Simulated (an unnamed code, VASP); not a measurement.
## One calculation of Re4RuW, two programs

```xyz
6
Lattice="4.3896 0.0000 0.0000 -2.1948 3.8015 0.0000 0.0000 0.0000 5.4913" Properties=species:S:1:pos:R:3 pbc="T T T"
Re    0.0000    2.5343    1.3423
Re    0.0000    2.5343    4.1490
Re    2.1948    1.2672    4.1490
Re    2.1948    1.2672    1.3423
Ru    0.0000    0.0000    2.7457
W     0.0000    0.0000    0.0000
```

Alike in both runs: task single point; functional PBE; k mesh 6 × 6 × 4; occupations gaussian, width 0.1 eV; collinear spin.

|  | VASP | unnamed code |
| --- | --- | --- |
| version | VASP 6.6.1 | unnamed code |
| potentials or method | VASP PAW PBE potentials, release 64 (Re, Ru_pv, W_sv) | scalar-relativistic, plane waves, PAW |
| plane-wave cutoff (eV) | 520 | 420 |
| valence electrons in the cell | 56 | 90 |

|  | VASP | unnamed code | unnamed code less VASP |
| --- | --- | --- | --- |
| gap on the k mesh at the Fermi level (eV) | none | none | - |
| pressure (GPa) | -0.4 | 0.0 | +0.36 |
| traceless stress, the component that is largest in VASP (GPa) | 0.43 | 0.05 | -0.384 |
| rms of the force components (eV/Å) | 0.009 | 0.001 | -0.0076 |
| net moment per atom (μB) | 0.00 | 0.00 | 0.000 |

Atom by atom the forces differ by 0.010 eV/Å (rms over components). A gap of «none» marks a metal or a gap that the smearing closes. The functional is the same, so the differences come from potentials, cutoffs and numerics. VASP's potentials hold 56 valence electrons a cell and the unnamed code's 90, so a difference there can come from the potentials and not from the codes. The unnamed code's warnings: seeded moment not kept.

Neither program's run includes spin-orbit coupling.

Cost of the runs:

|  | VASP | unnamed code |
| --- | --- | --- |
| wall time | not given | 16 s |
| run on | 1 core | 1 thread |
| processor | Intel Xeon Platinum 8259CL (Skylake/Cascade Lake) | AMD EPYC 7B13 (Zen 3) |
| launch command | `mpirun -np 1 vasp_std > vasp.out` | `dft run input.yaml --threads 1 --pin off --max-ram 2560MiB --backend cpu --events-out ev --progress --plain --runs-dir out` |

Each run was timed once on a shared host, so it is rough. A time includes anything else that the run computed. The unnamed code was a development build.
